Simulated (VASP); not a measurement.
# RbBr (Fm-3m) in VASP: notebook

RbBr is run at these levels: LDA, PBE; tasks: single point, relaxation of cell and atoms.

Everything below comes from runs of VASP 6.6.1. Logs are shortened: lines on timing, memory, paths and dates and some standing lists are left out, and cuts for length are marked.

## Step 1: The cell of the first run

Symmetry: Fm-3m, No. 225, cubic system. Conventional cell: a = 6.988 Å, b = 6.988 Å, c = 6.988 Å, α = 90.00°, β = 90.00°, γ = 90.00°. Rb (site symmetry m-3m) has 6 Br at 3.49 Å within 4.6 Å. Within 4.6 Å of Br (site symmetry m-3m) lie 6 Rb at 3.49 Å.

## Step 2: Single point, LDA

Input file INCAR:

```
SYSTEM = RbBr
  PREC = Accurate
  ENCUT = 500
  EDIFF = 1E-6
  ISMEAR = -1
  SIGMA = 0.05
  LREAL = .False.
  LASPH = .True.
  NELM = 120
  ALGO = Normal
  ISIF = 2
  LWAVE = .False.
  LCHARG = .False.
  NBANDS = 15
  GGA_COMPAT = .False.
```

Input file KPOINTS:

```
Automatic mesh
0
Gamma
  7 7 7
  0 0 0
```

Input file POSCAR:

```
RbBr
1.0
    0.0000000000      3.4942131424      3.4942131424
    3.4942131424      0.0000000000      3.4942131424
    3.4942131424      3.4942131424      0.0000000000
Rb Br
1 1
Direct
    0.0000000000      0.0000000000      0.0000000000
    0.5000000000      0.5000000000      0.5000000000
```

Potentials or basis: VASP PAW LDA potentials, release 64 (Rb_sv, Br).

Started as:

```sh
cat potpaw_LDA.64/Rb_sv/POTCAR potpaw_LDA.64/Br/POTCAR > POTCAR
mpirun -np 1 vasp_std > vasp.out
```

OUTCAR:

```text
SYSTEM = RbBr
   PREC = Accurate
   ENCUT = 500
   EDIFF = 1E-6
   ISMEAR = -1
   LREAL = .False.
   LASPH = .True.
   NELM = 120
   ISIF = 2

 ion  position               nearest neighbor table
   1  0.000  0.000  0.000-   2 3.49   2 3.49   2 3.49   2 3.49   2 3.49   2 3.49
   2  0.500  0.500  0.500-   1 3.49   1 3.49   1 3.49   1 3.49   1 3.49   1 3.49

  LATTYP: Found a face centered cubic cell.
 ALAT       =     6.9884262848

  Lattice vectors:

 A1 = (   0.0000000000,   3.4942131424,   3.4942131424)
 A2 = (   3.4942131424,   0.0000000000,   3.4942131424)
 A3 = (   3.4942131424,   3.4942131424,   0.0000000000)

Analysis of symmetry for initial positions (statically):
=====================================================================
 Subroutine PRICEL returns:
 Original cell was already a primitive cell.

 Routine SETGRP: Setting up the symmetry group for a
 face centered cubic supercell.

 Subroutine GETGRP returns: Found 48 space group operations
 (whereof 48 operations were pure point group operations)
 out of a pool of 48 trial point group operations.

The static configuration has the point symmetry O_h .

Analysis of symmetry for dynamics (positions and initial velocities):
=====================================================================
 Subroutine PRICEL returns:
 Original cell was already a primitive cell.

 Routine SETGRP: Setting up the symmetry group for a
 face centered cubic supercell.

 Subroutine GETGRP returns: Found 48 space group operations
 (whereof 48 operations were pure point group operations)
 out of a pool of 48 trial point group operations.

The dynamic configuration has the point symmetry O_h .

 Subroutine INISYM returns: Found 48 space group operations
 (whereof 48 operations are pure point group operations),
 and found     1 'primitive' translations

----------------------------------------------------------------------------------------

                                     Primitive cell

  volume of cell :      85.3254

  direct lattice vectors                    reciprocal lattice vectors
     0.000000000  3.494213142  3.494213142    -0.143093732  0.143093732  0.143093732
     3.494213142  0.000000000  3.494213142     0.143093732 -0.143093732  0.143093732
     3.494213142  3.494213142  0.000000000     0.143093732  0.143093732 -0.143093732

  length of vectors
     4.941563616  4.941563616  4.941563616     0.247845615  0.247845615  0.247845615

  position of ions in fractional coordinates (direct lattice)
     0.000000000  0.000000000  0.000000000
     0.500000000  0.500000000  0.500000000

  ion indices of the primitive-cell ions
   primitive index   ion index
                 1           1
                 2           2

----------------------------------------------------------------------------------------

 KPOINTS: Automatic mesh

Automatic generation of k-mesh.
 Grid dimensions read from file:
 generate k-points for:    7    7    7

 Generating k-lattice:

  Cartesian coordinates                     Fractional coordinates (reciprocal lattice)
    -0.020441962  0.020441962  0.020441962     0.142857143  0.000000000  0.000000000
     0.020441962 -0.020441962  0.020441962     0.000000000  0.142857143  0.000000000
     0.020441962  0.020441962 -0.020441962     0.000000000  0.000000000  0.142857143

  Length of vectors
     0.035406516  0.035406516  0.035406516

  Shift w.r.t. Gamma in fractional coordinates (k-lattice)
     0.000000000  0.000000000  0.000000000

 Subroutine IBZKPT returns following result:
 ===========================================

 Found     20 irreducible k-points:

 Following reciprocal coordinates:
            Coordinates               Weight
  0.000000  0.000000  0.000000      1.000000
  0.142857  0.000000  0.000000      8.000000
  0.285714  0.000000  0.000000      8.000000
  0.428571  0.000000  0.000000      8.000000
  0.142857  0.142857  0.000000      6.000000
  0.285714  0.142857  0.000000     24.000000
[... 12 lines left out ...]
 -0.428571  0.428571  0.142857     24.000000
 -0.285714  0.428571  0.142857     24.000000
   k-points           NKPTS =     20   k-points in BZ     NKDIM =     20   number of bands    NBANDS=     15
   number of dos      NEDOS =    301   number of ions     NIONS =      2
   total plane-waves  NPLWV =  46656
   dimension x,y,z NGX =    36 NGY =   36 NGZ =   36
   dimension x,y,z NGXF=    72 NGYF=   72 NGZF=   72
   ions per type =               1   1
   NGX,Y,Z   is equivalent  to a cutoff of  12.11, 12.11, 12.11 a.u.
   NGXF,Y,Z  is equivalent  to a cutoff of  24.22, 24.22, 24.22 a.u.
 SYSTEM =  RbBr
   PREC   = accura    normal or accurate (medium, high low for compatibility)
   ISTART =      0    job   : 0-new  1-cont  2-samecut
   ICHARG =      2    charge: 1-file 2-atom 10-const
   ISPIN  =      1    spin polarized calculation?
   LNONCOLLINEAR =      F non collinear calculations
   LSORBIT =      F    spin-orbit coupling
   LASPH  =      T    aspherical Exc in radial PAW
   ENCUT  =  500.0 eV  36.75 Ry    6.06 a.u.   9.01  9.01  9.01*2*pi/ulx,y,z
   NELM   =    120;   NELMIN=  2; NELMDL= -5     # of ELM steps
   EDIFF  = 0.1E-05   stopping-criterion for ELM
   LREAL  =      F    real-space projection
   EDIFFG = 0.1E-04   stopping-criterion for IOM
   NSW    =      0    number of steps for IOM
   IBRION =     -1    ionic relax: 0-MD 1-quasi-New 2-CG
   NFREE  =      0    steps in history (QN), initial steepest desc. (CG)
   ISIF   =      2    stress and relaxation
   ISYM   =      2    0-nonsym 1-usesym 2-fastsym
   POTIM  = 0.5000    time-step for ionic-motion
   TEBEG  =    0.0;   TEEND  =   0.0 temperature during run
   PSTRESS=    0.0 pullay stress
   NELECT =      16.0000    total number of electrons
   NUPDOWN=      -1.0000    fix difference up-down
   EMIN   =  10.00;   EMAX   =-10.00  energy-range for DOS
   EFERMI =   0.00;   METHOD = LEGACY
   ISMEAR =    -1;   SIGMA  =   0.05  broadening in eV -4-tet -1-fermi 0-gaus
   EFERMI_NEDOS =   21; number of points for ismear=-14 and -15
   IALGO  =     38    algorithm
   IMIX   =      4    mixing-type and parameters
     AMIX     =   0.40;   BMIX     =  1.00
     AMIX_MAG =   1.60;   BMIX_MAG =  1.00
  volume/ion in A,a.u.               =      42.66       287.90
  Fermi-wavevector in a.u.,A,eV,Ry     =   0.937034  1.770738 11.946365  0.878033
  Thomas-Fermi vector in A             =   2.064104
   LORBIT       =      0    0 simple, 1 ext, 2 COOP (PROOUT), +10 PAW based schemes
   GGA     = CA    functional components
   LHFCALC =     F    Hartree Fock is set to
   AEXX    =    0.0000 exact exchange contribution
   IVDW    =     0    specifies the selected vdW correction
   LEPSILON=     F    determine dielectric tensor
   LRPA    =     F    only Hartree local field effects (RPA)
 non-spin polarized calculation
  energy-cutoff  :      500.00
  volume of cell :       85.33
 maximum number of plane-waves:      2186
   NGX = 17   NGY = 17   NGZ = 17

 number of electron      15.9999999 magnetization

 Free energy of the ion-electron system (eV)
  ---------------------------------------------------
  ext. energy  EPLUGINS =         0.00000000
  ---------------------------------------------------
  free energy    TOTEN  =        -6.64922115 eV

  energy without entropy =       -6.64922115  energy(sigma->0) =       -6.64922115

 E-fermi :  -1.1033     XC(G=0):  -7.5096

 val. band max:       -2.1705809922   @ k =   0.0000   0.0000   0.0000
 cond. band min:       1.6556610209   @ k =   0.0000   0.0000   0.0000
 fundamental gap:      3.8262420131
 Fermi energy:        -1.1033485799

 k-point     1 :       0.0000    0.0000    0.0000
  band No.  band energies     occupation
      1     -26.5635      2.00000
      2     -14.3254      2.00000
      3     -10.6999      2.00000
      4     -10.6999      2.00000
      5     -10.6999      2.00000
      6      -2.1706      2.00000
      7      -2.1706      2.00000
      8      -2.1706      2.00000
      9       1.6557      0.00000
     10       4.8397      0.00000
     11       4.8397      0.00000
     12       4.8397      0.00000
     13       5.7408      0.00000
     14       5.7408      0.00000
     15       8.2524      0.00000

 k-point     2 :       0.1429    0.0000    0.0000
  band No.  band energies     occupation
      1     -26.5621      2.00000
      2     -14.3309      2.00000
      3     -10.7015      2.00000
      4     -10.7015      2.00000
      5     -10.6947      2.00000
      6      -2.4025      2.00000
      7      -2.2359      2.00000
      8      -2.2359      2.00000
      9       2.1283      0.00000
     10       4.7007      0.00000
     11       5.0709      0.00000
     12       5.0709      0.00000
     13       6.0172      0.00000
     14       6.0172      0.00000
     15       8.9974      0.00000

 k-point     3 :       0.2857    0.0000    0.0000
  band No.  band energies     occupation
      1     -26.5590      2.00000
      2     -14.3434      2.00000
      3     -10.7048      2.00000
      4     -10.7048      2.00000
      5     -10.6831      2.00000
      6      -2.8194      2.00000
      7      -2.3749      2.00000
      8      -2.3749      2.00000
      9       3.1721      0.00000
     10       4.6601      0.00000
     11       5.7267      0.00000
     12       5.7267      0.00000
     13       6.7464      0.00000
     14       6.7464      0.00000
     15       9.2770      0.00000
[... 271 lines left out ...]
 k-point    19 :      -0.4286    0.4286    0.1429
  band No.  band energies     occupation
      1     -26.5544      2.00000
      2     -14.2968      2.00000
      3     -10.8192      2.00000
      4     -10.7764      2.00000
      5     -10.7159      2.00000
      6      -2.6839      2.00000
      7      -2.4873      2.00000
      8      -2.4078      2.00000
      9       3.7200      0.00000
     10       4.6992      0.00000
     11       5.8237      0.00000
     12       6.6322      0.00000
     13       7.2208      0.00000
     14       7.9843      0.00000
     15       8.4308      0.00000

 k-point    20 :      -0.2857    0.4286    0.1429
  band No.  band energies     occupation
      1     -26.5542      2.00000
      2     -14.3030      2.00000
      3     -10.8160      2.00000
      4     -10.7824      2.00000
      5     -10.6944      2.00000
      6      -2.6891      2.00000
      7      -2.5485      2.00000
      8      -2.4764      2.00000
      9       4.2634      0.00000
     10       4.9060      0.00000
     11       5.5964      0.00000
     12       6.0231      0.00000
     13       7.8175      0.00000
     14       7.9813      0.00000
     15       8.6499      0.00000

------------------------ aborting loop because EDIFF is reached ----------------------------------------

  FORCE on cell =-STRESS in cart. coord.  units (eV):
  Direction    XX          YY          ZZ          XY          YZ          ZX
  --------------------------------------------------------------------------------------
  -------------------------------------------------------------------------------------
  Total       -0.9489075     -0.9489075     -0.9489075      0.0000000     -0.0000000      0.0000000
  in kB      -17.8178911    -17.8178911    -17.8178911      0.0000000     -0.0000000      0.0000000
  external PRESSURE =     -17.8178911 kB  Pullay stress =       0.0000000 kB

 VOLUME and BASIS-vectors are now :
 -----------------------------------------------------------------------------
  energy-cutoff  :      500.00
  volume of cell :       85.33
      direct lattice vectors                 reciprocal lattice vectors
     0.000000000  3.494213142  3.494213142    -0.143093732  0.143093732  0.143093732
     3.494213142  0.000000000  3.494213142     0.143093732 -0.143093732  0.143093732
     3.494213142  3.494213142  0.000000000     0.143093732  0.143093732 -0.143093732

 POSITION                                       TOTAL-FORCE (eV/Angst)
 -----------------------------------------------------------------------------------
      0.00000      0.00000      0.00000         0.000000      0.000000     -0.000000
      3.49421      3.49421      3.49421        -0.000000     -0.000000      0.000000
 -----------------------------------------------------------------------------------
    total drift:                                0.000000      0.000000      0.000000

  FREE ENERGIE OF THE ION-ELECTRON SYSTEM (eV)
  ---------------------------------------------------
  free  energy   TOTEN  =        -6.6492211483 eV

  energy  without entropy=       -6.6492211482  energy(sigma->0) =       -6.64922115
```

Wall time 31 s (1 thread of Intel Xeon Platinum 8375C at 2.90GHz (Ice Lake), shared host); peak memory 0.18 GiB.

Results:

```yaml
Free_energy: -6.6492 eV
Pressure: -1.8 GPa
Band_gap_on_the_k_mesh: 3.83 eV
```

Caveat: an odd mesh through Γ misses points on the zone boundary, where band edges can lie.

## Step 3: Single point, PBE

This run uses another cell than the first one, of 40.25 Å³/atom.

Input file INCAR:

```
ALGO = Normal ; EDIFF = 1E-7
ENCUT = 520 ; GGA = PE
ISIF = 2 ; ISMEAR = -1
LASPH = T ; LCHARG = F
LREAL = F ; LWAVE = F
NBANDS = 15 ; NELM = 80
PREC = Accurate ; SIGMA = 0.05
```

Input file KPOINTS:

```
k-points
0
Gamma
  5 5 5
```

Input file POSCAR:

```
RbBr
1.0
    0.0000000000      3.4270000000      3.4270000000
    3.4270000000      0.0000000000      3.4270000000
    3.4270000000      3.4270000000      0.0000000000
Rb Br
1 1
Direct
    0.0000000000      0.0000000000      0.0000000000
    0.5000000000      0.5000000000      0.5000000000
```

Potentials or basis: VASP PAW PBE potentials, release 64 (Rb_sv, Br).

Started as:

```sh
cat potpaw_PBE.64/Rb_sv/POTCAR potpaw_PBE.64/Br/POTCAR > POTCAR
mpirun -np 1 vasp_std > vasp.out
```

Run time: 13 s. Hardware: 1 thread of Intel Xeon Platinum 8488C (Sapphire Rapids), shared host; peak memory 0.2 GiB.

It converged, with:

| Item | Value |
| --- | --- |
| Free energy | -6.0973 eV |
| Pressure | 1.0 GPa |
| Band gap on the k mesh | 4.36 eV |

Levels at points of the mesh, in eV from the valence-band top:
```
           k point  band 6  band 7  band 8  band 9  band 10  band 11
(0.00, 0.00, 0.00)    0.00    0.00    0.00    4.36     7.28     7.28
```

## Step 4: Single point, PBE

This run uses another cell than the first one, of 43.18 Å³/atom.

Input file INCAR:

```
SYSTEM = RbBr
PREC = Accurate
ENCUT = 520
EDIFF = 1E-7
ISMEAR = -1
SIGMA = 0.05
LREAL = .False.
LASPH = .True.
NELM = 80
ALGO = Normal
ISIF = 2
LWAVE = .False.
LCHARG = .False.
GGA = PE
NBANDS = 15
```

Input file KPOINTS:

```
Automatic mesh
0
Gamma
  5 5 5
  0 0 0
```

Input file POSCAR:

```
RbBr
1.0
    0.0000000000      3.5083473845      3.5083473845
    3.5083473845      0.0000000000      3.5083473845
    3.5083473845      3.5083473845      0.0000000000
Rb Br
1 1
Direct
    0.0000000000      0.0000000000      0.0000000000
    0.5000000000      0.5000000000      0.5000000000
```

Started as:

```sh
cat potpaw_PBE.64/Rb_sv/POTCAR potpaw_PBE.64/Br/POTCAR > POTCAR
mpirun -np 1 vasp_std > vasp.out
```

It took 19 s on 1 thread of Intel Xeon Platinum 8488C (Sapphire Rapids), shared host; peak memory 0.23 GiB.

The run converged. Its results:

- Free energy: -6.1155 eV
- Pressure: 0.0 GPa
- Band gap on the k mesh: 4.19 eV

Levels at points of the mesh, in eV from the valence-band top:
```
           k point  band 6  band 7  band 8  band 9  band 10  band 11
(0.00, 0.00, 0.00)    0.00    0.00    0.00    4.19     7.25     7.25
```

(Continued in part 2 of 2.)
